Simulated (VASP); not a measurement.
# Zn16HS16 (a cell with a defect) in VASP: single point with PBE

Aim: the single point of Zn16HS16 (a cell with a defect) with PBE.

Everything below comes from runs of VASP 6.6.1. Logs are shortened: lines on timing, memory, paths and dates and some standing lists are left out, and cuts for length are marked.

### Step 1. The cell of the first run

The cell holds a defect, 33 atoms: a = 9.429 Å, b = 9.429 Å, c = 9.429 Å, α = 109.47°, β = 109.47°, γ = 109.47°.

### Step 2. Single point, PBE

INCAR

```
SYSTEM = Zn16HS16
PREC = Accurate
ENCUT = 400
EDIFF = 1E-6
ISMEAR = -1
SIGMA = 0.01
LREAL = Auto
LASPH = .TRUE.
NELM = 120
ALGO = Normal
ISIF = 2
LWAVE = .FALSE.
LCHARG = .FALSE.
GGA = PE
NBANDS = 166
NELECT = 290.0
GGA_COMPAT = .FALSE.
```

KPOINTS

```
regular mesh
0
G
  1 1 1
  0 0 0
```

POSCAR

```
Zn16HS16
1.0
   -5.4436607500      5.4436607500     -5.4436607500
    5.4436607500      5.4436607500      5.4436607500
    5.4436607500     -5.4436607500     -5.4436607500
Zn S H
16 16 1
Direct
   -0.0020486165     -0.0013024868      0.0351676888
   -0.0020673454      0.2456855634      0.7502108394
   -0.0020716105      0.5012412717      0.4946964296
   -0.0020547178      0.7861305610      0.2476923340
    0.2449491661     -0.0013138723      0.7502311980
    0.2498191164      0.2505740888      0.4995415592
    0.2449318407      0.5012459442      0.2476684577
    0.2586177052      0.7517664745      0.0007523162
    0.5004656235     -0.0013206784      0.4947061851
    0.5004850178      0.2456692144      0.2476896841
    0.4948282392      0.4955832375     -0.0008011648
    0.4948281043      0.7501431656      0.7445800929
    0.7854524714     -0.0013025612      0.2476750399
    0.7509740269      0.2593485314      0.0007227582
    0.7494389799      0.4955795956      0.7445738715
    0.7509878109      0.7517561215      0.5083582039
   -0.0009643776     -0.0002121708      0.7601183350
    0.0051959757      0.2590172207      0.5079953499
   -0.0009840319      0.5111200570      0.2487726233
    0.0025810626      0.7386818021     -0.0123190635
    0.2582478582      0.0059439386      0.5080021118
    0.2582648752      0.2590223213      0.2549182160
    0.2471894683      0.4976514364     -0.0022244519
    0.2472071668      0.7487929457      0.7466481759
    0.5103828534     -0.0002208892      0.2488037113
    0.4968961878      0.2479500184     -0.0021989248
    0.5035868666      0.5043146217      0.7533401496
    0.4968868964      0.7487832747      0.4969542600
    0.7379249919      0.0033249635     -0.0123421296
    0.7480474264      0.2479488495      0.7466425264
    0.7480346888      0.4976547885      0.4969449786
    0.7379319705      0.7386843496      0.2523294875
   -0.0153920202     -0.0146512574      0.2343348826
```

Potentials or basis: VASP PAW PBE potentials, release 64 (Zn, S, H).

Launch:

```console
> cat potpaw_PBE.64/Zn/POTCAR potpaw_PBE.64/S/POTCAR potpaw_PBE.64/H/POTCAR > POTCAR
> mpirun -np 1 vasp_gam > vasp.out
```

OUTCAR:

```text
SYSTEM = Zn16HS16
   PREC = Accurate
   ENCUT = 400
   EDIFF = 1E-6
   ISMEAR = -1
   LREAL = Auto
   LASPH = .TRUE.
   NELM = 120
   ISIF = 2
   GGA = PE
   NELECT = 290.0

 ion  position               nearest neighbor table
   1  0.998  0.999  0.035-  33 1.97  22 2.35  20 2.36  29 2.36  17 2.60
   2  0.998  0.246  0.750-  18 2.35  30 2.35  23 2.35  17 2.35
   3  0.998  0.501  0.495-  18 2.35  31 2.35  24 2.35  19 2.35
   4  0.998  0.786  0.248-  33 1.97  21 2.35  20 2.36  32 2.36  19 2.60
   5  0.245  0.999  0.750-  21 2.35  24 2.35  26 2.35  17 2.35
   6  0.250  0.251  0.500-  22 2.36  18 2.36  21 2.36  27 2.39
   7  0.245  0.501  0.248-  22 2.35  23 2.35  28 2.35  19 2.35
   8  0.259  0.752  0.001-  20 2.33  25 2.35  24 2.35  23 2.35
   9  0.500  0.999  0.495-  21 2.35  28 2.35  30 2.35  25 2.35
  10  0.500  0.246  0.248-  22 2.35  26 2.35  31 2.35  25 2.35
  11  0.495  0.496  0.999-  32 2.33  23 2.34  26 2.34  27 2.37
  12  0.495  0.750  0.745-  29 2.33  28 2.34  24 2.34  27 2.37
  13  0.785  0.999  0.248-  33 1.97  18 2.35  29 2.36  32 2.36  25 2.60
  14  0.751  0.259  0.001-  29 2.33  19 2.35  26 2.35  30 2.35
  15  0.749  0.496  0.745-  20 2.33  31 2.34  30 2.34  27 2.37
  16  0.751  0.752  0.508-  32 2.33  17 2.35  28 2.35  31 2.35
  17  0.999  1.000  0.760-  16 2.35   2 2.35   5 2.35   1 2.60
  18  0.005  0.259  0.508-   3 2.35   2 2.35  13 2.35   6 2.36
  19  0.999  0.511  0.249-  14 2.35   7 2.35   3 2.35   4 2.60
[... 11 lines left out ...]
  31  0.748  0.498  0.497-  15 2.34   3 2.35  16 2.35  10 2.35
  32  0.738  0.739  0.252-  11 2.33  16 2.33  13 2.36   4 2.36
  33  0.985  0.985  0.234-  13 1.97   1 1.97   4 1.97

  LATTYP: Found a body centered cubic cell.
 ALAT       =    10.8873215000

  Lattice vectors:

 A1 = (  -5.4436607500,   5.4436607500,  -5.4436607500)
 A2 = (   5.4436607500,   5.4436607500,   5.4436607500)
 A3 = (   5.4436607500,  -5.4436607500,  -5.4436607500)

Analysis of symmetry for initial positions (statically):
=====================================================================
 Subroutine PRICEL returns:
 Original cell was already a primitive cell.

 Routine SETGRP: Setting up the symmetry group for a
 body centered cubic supercell.

 Subroutine GETGRP returns: Found  1 space group operations
 (whereof  1 operations were pure point group operations)
 out of a pool of 48 trial point group operations.

The static configuration has the point symmetry C_1 .

Analysis of symmetry for dynamics (positions and initial velocities):
=====================================================================
 Subroutine PRICEL returns:
 Original cell was already a primitive cell.

 Routine SETGRP: Setting up the symmetry group for a
 body centered cubic supercell.

 Subroutine GETGRP returns: Found  1 space group operations
 (whereof  1 operations were pure point group operations)
 out of a pool of 48 trial point group operations.

The dynamic configuration has the point symmetry C_1 .

 Subroutine INISYM returns: Found  1 space group operations
 (whereof  1 operations are pure point group operations),
 and found     1 'primitive' translations

----------------------------------------------------------------------------------------

                                     Primitive cell

  volume of cell :     645.2576

  direct lattice vectors                    reciprocal lattice vectors
    -5.443660750  5.443660750 -5.443660750     0.000000000  0.091849956 -0.091849956
     5.443660750  5.443660750  5.443660750     0.091849956  0.091849956  0.000000000
     5.443660750 -5.443660750 -5.443660750     0.091849956  0.000000000 -0.091849956

  length of vectors
     9.428696998  9.428696998  9.428696998     0.129895453  0.129895453  0.129895453

  position of ions in fractional coordinates (direct lattice)
     0.997951384  0.998697513  0.035167689
     0.997932655  0.245685563  0.750210839
     0.997928389  0.501241272  0.494696430
     0.997945282  0.786130561  0.247692334
     0.244949166  0.998686128  0.750231198
     0.249819116  0.250574089  0.499541559
[... 25 lines left out ...]
     0.737931970  0.738684350  0.252329487
     0.984607980  0.985348743  0.234334883

  ion indices of the primitive-cell ions
   primitive index   ion index
                 1           1
                 2           2
                 3           3
                 4           4
                 5           5
                 6           6
[... 25 lines left out ...]
                32          32
                33          33

----------------------------------------------------------------------------------------

 KPOINTS: regular mesh

Automatic generation of k-mesh.
 Grid dimensions read from file:
 generate k-points for:    1    1    1

 Generating k-lattice:

  Cartesian coordinates                     Fractional coordinates (reciprocal lattice)
     0.000000000  0.091849956 -0.091849956     1.000000000  0.000000000  0.000000000
     0.091849956  0.091849956  0.000000000     0.000000000  1.000000000  0.000000000
     0.091849956  0.000000000 -0.091849956     0.000000000  0.000000000  1.000000000

  Length of vectors
     0.129895453  0.129895453  0.129895453

  Shift w.r.t. Gamma in fractional coordinates (k-lattice)
     0.000000000  0.000000000  0.000000000

 Subroutine IBZKPT returns following result:
 ===========================================

 Found      1 irreducible k-points:

 Following reciprocal coordinates:
            Coordinates               Weight
  0.000000  0.000000  0.000000      1.000000
   k-points           NKPTS =      1   k-points in BZ     NKDIM =      1   number of bands    NBANDS=    166
   number of dos      NEDOS =    301   number of ions     NIONS =     33
   total plane-waves  NPLWV = 262144
   dimension x,y,z NGX =    64 NGY =   64 NGZ =   64
   dimension x,y,z NGXF=   128 NGYF=  128 NGZF=  128
   ions per type =              16  16   1
   NGX,Y,Z   is equivalent  to a cutoff of  11.28, 11.28, 11.28 a.u.
   NGXF,Y,Z  is equivalent  to a cutoff of  22.57, 22.57, 22.57 a.u.
 SYSTEM =  Zn16HS16
   PREC   = accura    normal or accurate (medium, high low for compatibility)
   ISTART =      0    job   : 0-new  1-cont  2-samecut
   ICHARG =      2    charge: 1-file 2-atom 10-const
   ISPIN  =      1    spin polarized calculation?
   LNONCOLLINEAR =      F non collinear calculations
   LSORBIT =      F    spin-orbit coupling
   LASPH  =      T    aspherical Exc in radial PAW
   ENCUT  =  400.0 eV  29.40 Ry    5.42 a.u.  15.38 15.38 15.38*2*pi/ulx,y,z
   NELM   =    120;   NELMIN=  2; NELMDL= -5     # of ELM steps
   EDIFF  = 0.1E-05   stopping-criterion for ELM
   LREAL  =      T    real-space projection
   EDIFFG = 0.1E-04   stopping-criterion for IOM
   NSW    =      0    number of steps for IOM
   IBRION =     -1    ionic relax: 0-MD 1-quasi-New 2-CG
   NFREE  =      0    steps in history (QN), initial steepest desc. (CG)
   ISIF   =      2    stress and relaxation
   ISYM   =      2    0-nonsym 1-usesym 2-fastsym
   POTIM  = 0.5000    time-step for ionic-motion
   TEBEG  =    0.0;   TEEND  =   0.0 temperature during run
   PSTRESS=    0.0 pullay stress
   NELECT =     290.0000    total number of electrons
   NUPDOWN=      -1.0000    fix difference up-down
   EMIN   =  10.00;   EMAX   =-10.00  energy-range for DOS
   EFERMI =   0.00;   METHOD = LEGACY
   ISMEAR =    -1;   SIGMA  =   0.01  broadening in eV -4-tet -1-fermi 0-gaus
   EFERMI_NEDOS =   21; number of points for ismear=-14 and -15
   IALGO  =     38    algorithm
   IMIX   =      4    mixing-type and parameters
     AMIX     =   0.40;   BMIX     =  1.00
     AMIX_MAG =   1.60;   BMIX_MAG =  1.00
  volume/ion in A,a.u.               =      19.55       131.95
  Fermi-wavevector in a.u.,A,eV,Ry     =   1.253997  2.369710 21.395272  1.572508
  Thomas-Fermi vector in A             =   2.387823
   LORBIT       =      0    0 simple, 1 ext, 2 COOP (PROOUT), +10 PAW based schemes
   GGA     = PE    functional components
   LHFCALC =     F    Hartree Fock is set to
   AEXX    =    0.0000 exact exchange contribution
   IVDW    =     0    specifies the selected vdW correction
   LEPSILON=     F    determine dielectric tensor
   LRPA    =     F    only Hartree local field effects (RPA)
 non-spin polarized calculation
  energy-cutoff  :      400.00
  volume of cell :      645.26
 maximum number of plane-waves:      5925
 NGX is ok and might be reduce to    64

 number of electron     289.9999947 magnetization

 Free energy of the ion-electron system (eV)
  ---------------------------------------------------
  ext. energy  EPLUGINS =         0.00000000
  ---------------------------------------------------
  free energy    TOTEN  =      -106.93100844 eV

  energy without entropy =     -106.93100844  energy(sigma->0) =     -106.93100844

 E-fermi :   2.4349     XC(G=0):  -9.5816

 val. band max:        2.1665693769   @ k =   0.0000   0.0000   0.0000
 cond. band min:       4.1655077281   @ k =   0.0000   0.0000   0.0000
 fundamental gap:      1.9989383513
 Fermi energy:         2.4349394477

 k-point     1 :       0.0000    0.0000    0.0000
  band No.  band energies     occupation
      1     -11.0491      2.00000
      2     -10.2360      2.00000
      3     -10.2360      2.00000
      4     -10.2339      2.00000
      5     -10.2327      2.00000
      6     -10.2327      2.00000
[... 149 lines left out ...]
    156       6.6497      0.00000
    157       6.6499      0.00000
 [bands above 157 left out]

------------------------ aborting loop because EDIFF is reached ----------------------------------------

  FORCE on cell =-STRESS in cart. coord.  units (eV):
  Direction    XX          YY          ZZ          XY          YZ          ZX
  --------------------------------------------------------------------------------------
  -------------------------------------------------------------------------------------
  Total       11.3073142     11.3044609     11.3102179      0.6241156     -0.6304110     -0.6283098
  in kB       28.0761074     28.0690227     28.0833174      1.5496815     -1.5653132     -1.5600959
  external PRESSURE =      28.0761492 kB  Pullay stress =       0.0000000 kB

 VOLUME and BASIS-vectors are now :
 -----------------------------------------------------------------------------
  energy-cutoff  :      400.00
  volume of cell :      645.26
      direct lattice vectors                 reciprocal lattice vectors
    -5.443660750  5.443660750 -5.443660750     0.000000000  0.091849956 -0.091849956
     5.443660750  5.443660750  5.443660750     0.091849956  0.091849956  0.000000000
     5.443660750 -5.443660750 -5.443660750     0.091849956  0.000000000 -0.091849956

 POSITION                                       TOTAL-FORCE (eV/Angst)
 -----------------------------------------------------------------------------------
      0.19550     10.67764     -0.18738         0.002843     -0.003361     -0.001343
     -0.01108      2.68594     -8.17887        -0.002224     -0.003025     -0.000549
     -0.01084      5.46801     -5.39676        -0.001502      0.000575      0.002617
      0.19531      8.36355     -2.50140         0.001169      0.001122      0.003505
      8.18709      2.68592      0.01908         0.000290     -0.002505      0.002463
      2.72344      0.00464     -2.71522         0.002222      0.001767      0.000244
[... 25 lines left out ...]
      1.37769      6.66460     -1.36950         0.000301     -0.006881     -0.000625
      1.27967      9.44814     -1.27161         0.004371      0.004025     -0.003910
 -----------------------------------------------------------------------------------
    total drift:                                0.000863      0.004075      0.005321

  FREE ENERGIE OF THE ION-ELECTRON SYSTEM (eV)
  ---------------------------------------------------
  free  energy   TOTEN  =      -106.9310084438 eV

  energy  without entropy=     -106.9310084438  energy(sigma->0) =     -106.93100844
```

It took 2.2 min on 1 thread of Intel Xeon 8481C, shared host; peak memory 0.58 GiB.

Results:

| Quantity | Value |
| --- | --- |
| Free energy | -106.9310 eV |
| Largest force | 0.008 eV/Å |

Forces on the atoms (eV/Å):
```
Zn   0.003 -0.003 -0.001
Zn  -0.002 -0.003 -0.001
Zn  -0.002  0.001  0.003
Zn   0.001  0.001  0.004
Zn   0.000 -0.003  0.002
Zn   0.002  0.002  0.000
Zn   0.000 -0.002  0.003
Zn   0.002  0.001 -0.002
Zn  -0.003  0.001  0.002
Zn  -0.003 -0.002  0.000
Zn  -0.001 -0.002  0.000
Zn  -0.001  0.000  0.001
Zn  -0.003  0.002 -0.001
Zn   0.001  0.001 -0.002
Zn  -0.002 -0.001  0.001
Zn   0.001  0.002 -0.002
S    0.004 -0.005 -0.004
S    0.005  0.000  0.000
S    0.004  0.004  0.005
S   -0.007  0.000 -0.001
S    0.000  0.000 -0.005
S    0.000  0.005 -0.001
S    0.000  0.000  0.000
S    0.000 -0.001  0.000
S   -0.006  0.004 -0.003
S   -0.001  0.000  0.000
S    0.001  0.002 -0.001
S   -0.001  0.000  0.000
S    0.000  0.000  0.007
S    0.000 -0.001  0.000
S    0.000  0.000  0.000
S    0.000 -0.007 -0.001
H    0.004  0.004 -0.004
```

Levels at points of the mesh, in eV from the Fermi level:
```
           k point  band 142  band 143  band 144  band 145  band 146  band 147  band 148  band 149
(0.00, 0.00, 0.00)     -0.50     -0.46     -0.46     -0.27      1.73      2.98      2.98      3.47
```

Caveat: the k points lie up to 0.82 Å⁻¹ apart, too coarse for converged energies, forces and pressures; the cell carries a net charge on a neutralising background, which shifts energy and pressure; the cell is charged against a uniform background, so pressure and absolute levels hang on convention.
